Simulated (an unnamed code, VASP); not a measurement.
# CsCl: VASP beside the unnamed code

```
Cs Cl
1.0
     0.00000    3.53793    3.53793
     3.53793    0.00000    3.53793
     3.53793    3.53793    0.00000
Cs Cl
1 1
Direct
  0.00000 0.00000 0.00000
  0.50000 0.50000 0.50000
```

Alike in both runs: functional PBE; k mesh 5 × 5 × 5; no spin polarisation.

The unnamed code relaxed the structure, and its values are those at the end. VASP's run is a single point on that final structure, the one shown.

```csv
,VASP,unnamed code
version,VASP 6.6.1,unnamed code
potentials or method,"VASP PAW PBE potentials, release 64 (Cs_sv, Cl)",PAW plane waves
plane-wave cutoff (eV),500,420
occupations,"methfessel-paxton of order 1, width 0.0818 eV","cold, width 0.0818 eV"
valence electrons in the cell,16,16
```

```tsv
	VASP	unnamed code	unnamed code less VASP
gap on the k mesh at the Fermi level (eV)	4.84	4.85	+0.008
pressure (GPa)	0.0	0.0	0.00
```

Spin-orbit coupling is off throughout.

Cost of the runs:

- unnamed code: 5.8 s of wall time on 1 thread of an Arm Neoverse V1, started by `dft run input.yaml --threads 1 --pin off --max-ram 2560MiB --backend cpu --events-out ev --progress --plain --runs-dir out`.

Each time is that of a single run on a host shared with other jobs, which can slow it. The unnamed code's time covers its whole relaxation, of 5 steps. The unnamed code was a development build.
